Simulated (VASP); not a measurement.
# GaW in VASP: a series of runs

GaW is run at these levels: PBE; tasks: single point.

All numbers are computed with VASP 6.6.1; they aren't measurements. Logs are shortened: lines on timing, memory, paths and dates and some standing lists are left out, and cuts for length are marked.

## 1. The cell of the first run

It takes space group P4/mmm (No. 123, tetragonal). Conventional cell: a = 3.328 Å, b = 3.328 Å, c = 2.788 Å, α = 90.00°, β = 90.00°, γ = 90.00°. Within 3.6 Å of Ga (site symmetry 4/mmm) lie 8 W at 2.74 Å and 6 Ga at 2.79 to 3.33 Å. W (site symmetry 4/mmm) has 8 Ga at 2.74 Å and 6 W at 2.79 to 3.33 Å within 3.6 Å.

## 2. Single point, PBE

Input file INCAR:

```
SYSTEM = GaW
  PREC = Accurate
  ENCUT = 520
  EDIFF = 1E-7
  ISMEAR = 0
  SIGMA = 0.1
  LREAL = .False.
  LASPH = .True.
  NELM = 60
  ALGO = Fast
  ISIF = 2
  LWAVE = .False.
  LCHARG = .True.
  GGA = PE
  LELF = .True.
  LVHAR = .True.
  NBANDS = 20
```

Input file KPOINTS:

```
regular mesh
0
Gamma
  16 16 20
  0 0 0
```

Input file POSCAR:

```
GaW
1.0
    3.3283468104      0.0000000000      0.0000000000
    0.0000000000      3.3283468104      0.0000000000
    0.0000000000      0.0000000000      2.7876136951
Ga W
1 1
Direct
    0.5000000000      0.5000000000      0.5000000000
    0.0000000000      0.0000000000      0.0000000000
```

Potentials or basis: VASP PAW PBE potentials, release 64 (Ga_d, W_sv).

The run is started by

```console
$ cat potpaw_PBE.64/Ga_d/POTCAR potpaw_PBE.64/W_sv/POTCAR > POTCAR
$ mpirun -np 1 vasp_std > vasp.out
```

OUTCAR:

```text
SYSTEM = GaW
   PREC = Accurate
   ENCUT = 520
   EDIFF = 1E-7
   ISMEAR = 0
   LREAL = .False.
   LASPH = .True.
   NELM = 60
   ISIF = 2
   GGA = PE

 ion  position               nearest neighbor table
   1  0.500  0.500  0.500-   2 2.74   2 2.74   2 2.74   2 2.74   2 2.74   2 2.74   2 2.74   2 2.74

   2  0.000  0.000  0.000-   1 2.74   1 2.74   1 2.74   1 2.74   1 2.74   1 2.74   1 2.74   1 2.74

  LATTYP: Found a simple tetragonal cell.
 ALAT       =     3.3283468104
 C/A-ratio  =     0.8375370278

  Lattice vectors:

 A1 = (   3.3283468104,   0.0000000000,   0.0000000000)
 A2 = (   0.0000000000,   3.3283468104,   0.0000000000)
 A3 = (   0.0000000000,   0.0000000000,   2.7876136951)

Analysis of symmetry for initial positions (statically):
=====================================================================
 Subroutine PRICEL returns:
 Original cell was already a primitive cell.

 Routine SETGRP: Setting up the symmetry group for a
 simple tetragonal supercell.

 Subroutine GETGRP returns: Found 16 space group operations
 (whereof 16 operations were pure point group operations)
 out of a pool of 16 trial point group operations.

The static configuration has the point symmetry D_4h.

Analysis of symmetry for dynamics (positions and initial velocities):
=====================================================================
 Subroutine PRICEL returns:
 Original cell was already a primitive cell.

 Routine SETGRP: Setting up the symmetry group for a
 simple tetragonal supercell.

 Subroutine GETGRP returns: Found 16 space group operations
 (whereof 16 operations were pure point group operations)
 out of a pool of 16 trial point group operations.

The dynamic configuration has the point symmetry D_4h.

 Subroutine INISYM returns: Found 16 space group operations
 (whereof 16 operations are pure point group operations),
 and found     1 'primitive' translations

----------------------------------------------------------------------------------------

                                     Primitive cell

  volume of cell :      30.8809

  direct lattice vectors                    reciprocal lattice vectors
     3.328346810  0.000000000  0.000000000     0.300449459  0.000000000  0.000000000
     0.000000000  3.328346810  0.000000000     0.000000000  0.300449459  0.000000000
     0.000000000  0.000000000  2.787613695     0.000000000  0.000000000  0.358729763

  length of vectors
     3.328346810  3.328346810  2.787613695     0.300449459  0.300449459  0.358729763

[... 79 lines left out ...]
   NELM   =     60;   NELMIN=  2; NELMDL= -5     # of ELM steps
   EDIFF  = 0.1E-06   stopping-criterion for ELM
   LREAL  =      F    real-space projection
   EDIFFG = 0.1E-05   stopping-criterion for IOM
   NSW    =      0    number of steps for IOM
   IBRION =     -1    ionic relax: 0-MD 1-quasi-New 2-CG
   NFREE  =      0    steps in history (QN), initial steepest desc. (CG)
   ISIF   =      2    stress and relaxation
   ISYM   =      2    0-nonsym 1-usesym 2-fastsym
   POTIM  = 0.5000    time-step for ionic-motion
   TEBEG  =    0.0;   TEEND  =   0.0 temperature during run
   PSTRESS=    0.0 pullay stress
   NELECT =      27.0000    total number of electrons
   NUPDOWN=      -1.0000    fix difference up-down
   EMIN   =  10.00;   EMAX   =-10.00  energy-range for DOS
   EFERMI =   0.00;   METHOD = LEGACY
   ISMEAR =     0;   SIGMA  =   0.10  broadening in eV -4-tet -1-fermi 0-gaus
   EFERMI_NEDOS =   21; number of points for ismear=-14 and -15
   IALGO  =     68    algorithm
   IMIX   =      4    mixing-type and parameters
     AMIX     =   0.40;   BMIX     =  1.00
     AMIX_MAG =   1.60;   BMIX_MAG =  1.00
  volume/ion in A,a.u.               =      15.44       104.20
  Fermi-wavevector in a.u.,A,eV,Ry     =   1.565427  2.958228 33.341919  2.450562
  Thomas-Fermi vector in A             =   2.667905
   LORBIT       =      0    0 simple, 1 ext, 2 COOP (PROOUT), +10 PAW based schemes
   GGA     = PE    functional components
   LHFCALC =     F    Hartree Fock is set to
   AEXX    =    0.0000 exact exchange contribution
   IVDW    =     0    specifies the selected vdW correction
   LEPSILON=     F    determine dielectric tensor
   LRPA    =     F    only Hartree local field effects (RPA)
 non-spin polarized calculation
 RMM-DIIS sequential band-by-band and
 Gauss-broadening in eV      SIGMA  =   0.10
  energy-cutoff  :      520.00
  volume of cell :       30.88
 maximum number of plane-waves:       872
 NGX is ok and might be reduce to    28

 number of electron      27.0000000 magnetization

 Free energy of the ion-electron system (eV)
  ---------------------------------------------------
  ext. energy  EPLUGINS =         0.00000000
  ---------------------------------------------------
  free energy    TOTEN  =       -15.01129247 eV

  energy without entropy =      -15.00161389  energy(sigma->0) =      -15.00645318

 E-fermi :   9.5917     XC(G=0): -12.9648

 val. band max:        9.5915371133   @ k =   0.3125   0.2500   0.4500
 cond. band min:       9.5921783115   @ k =   0.3125   0.0625   0.3500
 fundamental gap:      0.0006411981
 Fermi energy:         9.5917076246

 k-point     1 :       0.0000    0.0000    0.0000
  band No.  band energies     occupation
      1     -64.5368      2.00000
      2     -28.7466      2.00000
      3     -28.7466      2.00000
      4     -28.3098      2.00000
      5      -5.4819      2.00000
      6      -5.3269      2.00000
[... 541 lines left out ...]
     19      20.8357      0.00000
     20      22.1574      0.00000

 [... further k-points ...]

------------------------ aborting loop because EDIFF is reached ----------------------------------------

  FORCE on cell =-STRESS in cart. coord.  units (eV):
  Direction    XX          YY          ZZ          XY          YZ          ZX
  --------------------------------------------------------------------------------------
  -------------------------------------------------------------------------------------
  Total        0.0798053      0.0798053      0.0851493      0.0000000     -0.0000000     -0.0000000
  in kB        4.1404968      4.1404968      4.4177594      0.0000000     -0.0000000     -0.0000000
  external PRESSURE =       4.2329176 kB  Pullay stress =       0.0000000 kB

 VOLUME and BASIS-vectors are now :
 -----------------------------------------------------------------------------
  energy-cutoff  :      520.00
  volume of cell :       30.88
      direct lattice vectors                 reciprocal lattice vectors
     3.328346810  0.000000000  0.000000000     0.300449459  0.000000000  0.000000000
     0.000000000  3.328346810  0.000000000     0.000000000  0.300449459  0.000000000
     0.000000000  0.000000000  2.787613695     0.000000000  0.000000000  0.358729763

 POSITION                                       TOTAL-FORCE (eV/Angst)
 -----------------------------------------------------------------------------------
      1.66417      1.66417      1.39381         0.000000      0.000000      0.000000
      0.00000      0.00000      0.00000         0.000000      0.000000      0.000000
 -----------------------------------------------------------------------------------
    total drift:                                0.000000      0.000000      0.000000

  FREE ENERGIE OF THE ION-ELECTRON SYSTEM (eV)
  ---------------------------------------------------
  free  energy   TOTEN  =       -15.0112924655 eV

  energy  without entropy=      -15.0016138918  energy(sigma->0) =      -15.00645318
```

OSZICAR:

```text
N       E                     dE             d eps       ncg     rms          rms(c)
DAV:   1     0.184887999102E+03    0.18489E+03   -0.13486E+04 21048   0.216E+03
DAV:   2    -0.405878654508E+01   -0.18895E+03   -0.18366E+03 20680   0.459E+02
DAV:   3    -0.155955403062E+02   -0.11537E+02   -0.11322E+02 22432   0.975E+01
DAV:   4    -0.157796070982E+02   -0.18407E+00   -0.18347E+00 22536   0.125E+01
DAV:   5    -0.157827557620E+02   -0.31487E-02   -0.31484E-02 24128   0.170E+00    0.174E+01
RMM:   6    -0.150897558727E+02    0.69300E+00   -0.96813E-01 24878   0.734E+00    0.621E+00
RMM:   7    -0.150212161410E+02    0.68540E-01   -0.27686E-01 27870   0.460E+00    0.107E+00
RMM:   8    -0.150122471075E+02    0.89690E-02   -0.17703E-02 29374   0.108E+00    0.267E-01
RMM:   9    -0.150112844642E+02    0.96264E-03   -0.33421E-03 29298   0.552E-01    0.179E-01
RMM:  10    -0.150112995715E+02   -0.15107E-04   -0.50410E-04 29733   0.218E-01    0.357E-02
RMM:  11    -0.150112905257E+02    0.90458E-05   -0.11578E-04 31305   0.981E-02    0.637E-03
RMM:  12    -0.150112923547E+02   -0.18291E-05   -0.17193E-05 31327   0.368E-02    0.277E-03
RMM:  13    -0.150112924300E+02   -0.75225E-07   -0.19168E-06 28901   0.131E-02    0.350E-03
RMM:  14    -0.150112924655E+02   -0.35521E-07   -0.42150E-07 22537   0.670E-03
   1 F= -.15011292E+02 E0= -.15006453E+02  d E =-.967857E-02
```

It took 2.4 min on 1 thread of AMD EPYC 9R45 (Zen 5), shared host; peak memory 0.38 GiB.

Results:

| Property | Result |
| --- | --- |
| Free energy | -15.0113 eV |
| Pressure | 0.4 GPa |
| Band gap on the k mesh | zero (an odd number of electrons rules out a gap without spin polarisation) |

Levels at points of the mesh, in eV from the Fermi level:
| k point | band 11 | band 12 | band 13 | band 14 | band 15 | band 16 |
| --- | --- | --- | --- | --- | --- | --- |
| (0.00, 0.00, 0.00) | -3.41 | -3.08 | 0.76 | 2.40 | 2.40 | 2.42 |
| (0.50, 0.00, 0.00) | -7.31 | -2.99 | -2.26 | 0.74 | 2.13 | 2.48 |
| (0.50, 0.50, 0.00) | -3.87 | -3.08 | -3.08 | 1.49 | 1.49 | 2.28 |
| (0.00, 0.00, 0.50) | -6.03 | -2.22 | -2.22 | -1.88 | 1.23 | 6.01 |
| (0.50, 0.00, 0.50) | -2.76 | -2.45 | -1.50 | -1.07 | -0.06 | 3.00 |
| (0.50, 0.50, 0.50) | -5.05 | -4.80 | -1.70 | 2.72 | 3.63 | 4.13 |

Caveat: spin-orbit coupling is left out, which moves the levels of the heavy elements.

## 3. Single point, PBE

Input file INCAR:

```
  PREC = Accurate
  ENCUT = 520
  EDIFF = 1E-7
  ISMEAR = 0
  SIGMA = 0.2
  LREAL = False
  LASPH = True
  NELM = 100
  ALGO = Fast
  ISIF = 2
  LWAVE = False
  LCHARG = False
  GGA = PE
  NBANDS = 35
```

Input file KPOINTS:

```
Automatic mesh
0
Gamma
  8 8 4
```

Input file POSCAR:

```
GaW
1.0
    0.0000286581      3.3378494241     -0.0034230910
    0.0041263597      0.0027308735      2.7667121916
    6.6995284572     -0.0000537221     -0.0109919230
Ga W
2 2
Direct
    0.4999960424      0.4999899531      0.2500035192
    0.5000071776      0.4999931330      0.7499991246
    1.0000192785     -0.0001086347      0.4999977200
    0.9999775014      0.0001255488      0.9999996363
```

Potentials or basis: VASP PAW PBE potentials, release 64 (Ga_d, W_sv).

The run is started by

```console
$ cat potpaw_PBE.64/Ga_d/POTCAR potpaw_PBE.64/W_sv/POTCAR > POTCAR
$ mpirun -np 1 vasp_std > vasp.out
```

Run time: 2.6 min. Hardware: 1 thread of AMD EPYC 9R45 (Zen 5), shared host; peak memory 0.33 GiB.

Results (log left out):

| Item | Value |
| --- | --- |
| Free energy | -30.0956 eV |
| Pressure | 0.4 GPa |
| Band gap on the k mesh | zero (bands 27 and 28 overlap by 2.96 eV) |

Stress tensor (GPa, compression positive):
```
0.24 0.00 0.01
0.00 0.34 0.00
0.01 0.00 0.66
```

Levels at points of the mesh, in eV from the Fermi level:
```csv
k point,band 24,band 25,band 26,band 27,band 28,band 29,band 30,band 31
"(0.00, 0.00, 0.00)",-3.08,-2.36,0.64,0.84,1.94,2.18,2.26,2.43
"(0.50, 0.00, 0.00)",-3.18,-3.08,-2.41,0.84,1.54,1.55,2.02,2.15
"(0.00, 0.50, 0.00)",-2.35,-2.31,-1.89,-1.50,-1.19,-0.09,1.15,2.87
"(0.50, 0.50, 0.00)",-2.46,-1.75,-1.49,-1.21,-0.13,2.62,2.93,3.54
"(0.00, 0.00, 0.50)",-3.21,-1.40,-1.40,0.99,0.99,1.51,1.51,2.48
"(0.50, 0.00, 0.50)",-2.84,-2.81,-2.81,1.17,1.17,1.99,1.99,2.15
"(0.00, 0.50, 0.50)",-1.94,-1.80,-1.80,-1.42,-1.42,0.46,0.46,4.13
"(0.50, 0.50, 0.50)",-4.09,-0.85,-0.85,0.86,0.86,1.86,1.86,2.38
```

Caveat: spin-orbit coupling is left out, which moves the levels of the heavy elements.

## 4. Single point, PBE

Input file INCAR:

```
ALGO     = Normal         # electronic algorithm
EDIFF    = 1E-6           # SCF threshold, eV
ENCUT    = 500            # plane-wave cutoff, eV
GGA      = PE             # functional
GGA_COMPAT= False        
ISIF     = 2              # what is computed and relaxed
ISMEAR   = 0              # smearing method
LASPH    = True           # aspherical terms in the spheres
LCHARG   = True           # write CHGCAR
LELF     = True           # ELF
LREAL    = False          # projectors in reciprocal space
LVHAR    = True         
LWAVE    = False          # write WAVECAR
NBANDS   = 20             # bands
NELM     = 120            # most SCF steps
PREC     = Accurate       # precision mode
SIGMA    = 0.1            # smearing width, eV
```

Input file KPOINTS:

```
k-points
0
Gamma
  6 6 6
```

Input file POSCAR:

```
GaW
1.0
    3.3438099584      0.0000000000      0.0000000000
    0.0000000000      3.3438099584      0.0000000000
    0.0000000000      0.0000000000      2.7667166164
Ga W
1 1
Direct
    0.5000000000      0.5000000000      0.5000000000
    0.0000000000      0.0000000000      0.0000000000
```

Potentials or basis: VASP PAW PBE potentials, release 64 (Ga_d, W_sv).

The run is started by

```console
$ cat potpaw_PBE.64/Ga_d/POTCAR potpaw_PBE.64/W_sv/POTCAR > POTCAR
$ mpirun -np 1 vasp_std > vasp.out
```

OUTCAR:

```text
EDIFF = 1E-6
   ENCUT = 500
   GGA = PE
   ISIF = 2
   ISMEAR = 0
   LASPH = True
   LREAL = False
   NELM = 120
   PREC = Accurate

 ion  position               nearest neighbor table
   1  0.500  0.500  0.500-   2 2.74   2 2.74   2 2.74   2 2.74   2 2.74   2 2.74   2 2.74   2 2.74

   2  0.000  0.000  0.000-   1 2.74   1 2.74   1 2.74   1 2.74   1 2.74   1 2.74   1 2.74   1 2.74

  LATTYP: Found a simple tetragonal cell.
 ALAT       =     3.3438099584
 C/A-ratio  =     0.8274144317

[... 742 lines left out ...]

  FORCE on cell =-STRESS in cart. coord.  units (eV):
  Direction    XX          YY          ZZ          XY          YZ          ZX
  --------------------------------------------------------------------------------------
  -------------------------------------------------------------------------------------
  Total       -0.2438410     -0.2438410      0.5778163      0.0000000      0.0000000     -0.0000000
  in kB      -12.6290144    -12.6290144     29.9262638      0.0000000      0.0000000     -0.0000000
  external PRESSURE =       1.5560784 kB  Pullay stress =       0.0000000 kB

 VOLUME and BASIS-vectors are now :
 -----------------------------------------------------------------------------
  energy-cutoff  :      500.00
  volume of cell :       30.93
      direct lattice vectors                 reciprocal lattice vectors
     3.343809958  0.000000000  0.000000000     0.299060058  0.000000000  0.000000000
     0.000000000  3.343809958  0.000000000     0.000000000  0.299060058  0.000000000
     0.000000000  0.000000000  2.766716616     0.000000000  0.000000000  0.361439258

 POSITION                                       TOTAL-FORCE (eV/Angst)
 -----------------------------------------------------------------------------------
      1.67190      1.67190      1.38336         0.000000      0.000000      0.000000
      0.00000      0.00000      0.00000         0.000000      0.000000      0.000000
 -----------------------------------------------------------------------------------
    total drift:                                0.000000      0.000000     -0.000000

  FREE ENERGIE OF THE ION-ELECTRON SYSTEM (eV)
  ---------------------------------------------------
  free  energy   TOTEN  =       -14.9621565814 eV

  energy  without entropy=      -14.9504953719  energy(sigma->0) =      -14.95632598
```

stdout:

```text
POSCAR found type information on POSCAR GaW
 POSCAR found :  2 types and       2 ions
 scaLAPACK will be used
 LDA part: xc-table for (Slater+PW92), standard interpolation
 POSCAR, INCAR and KPOINTS ok, starting setup
 FFT: planning ... GRIDC
 FFT: planning ... GRID_SOFT
 FFT: planning ... GRID
 WAVECAR not read
 entering main loop
```

It took 12 s on 1 thread of Intel Xeon 8481C, shared host; peak memory 0.15 GiB.

What came out:

```
Free energy            : -14.9622 eV
Pressure               : 0.2 GPa
Band gap on the k mesh : zero (an odd number of electrons rules out a gap without spin polarisation)
```

Caveat: the k points lie up to 0.38 Å⁻¹ apart, too coarse for converged energies and pressures of a metal; spin-orbit coupling is left out, which moves the levels of the heavy elements.

## 5. Summary

| cell | k mesh | cutoff (eV) | smearing | gap on the mesh (eV) | pressure (GPa) |
| --- | --- | --- | --- | --- | --- |
| a = 3.328, b = 3.328, c = 2.788 Å, 2 atoms, atomic positions A | 16 × 16 × 20 | 520 | gaussian 0.1 eV | none | 0.4 |
| a = 3.338, b = 2.767, c = 6.700 Å, 4 atoms, atomic positions B | 8 × 8 × 4 | 520 | gaussian 0.2 eV | none | 0.4 |
| a = 3.344, b = 3.344, c = 2.767 Å, 2 atoms, atomic positions A | 6 × 6 × 6 | 500 | gaussian 0.1 eV | none | 0.2 |

Alike in all rows: task single point; level PBE; potentials or basis VASP PAW PBE potentials, release 64 (Ga_d, W_sv); no spin polarisation.

Caveats: some runs use coarse meshes; spin-orbit coupling is left out, which moves the levels of the heavy elements.

Absolute energies hang on the potentials; compare differences alone.

The gap in the log of VASP goes by the Fermi energy; the results here count the filled bands.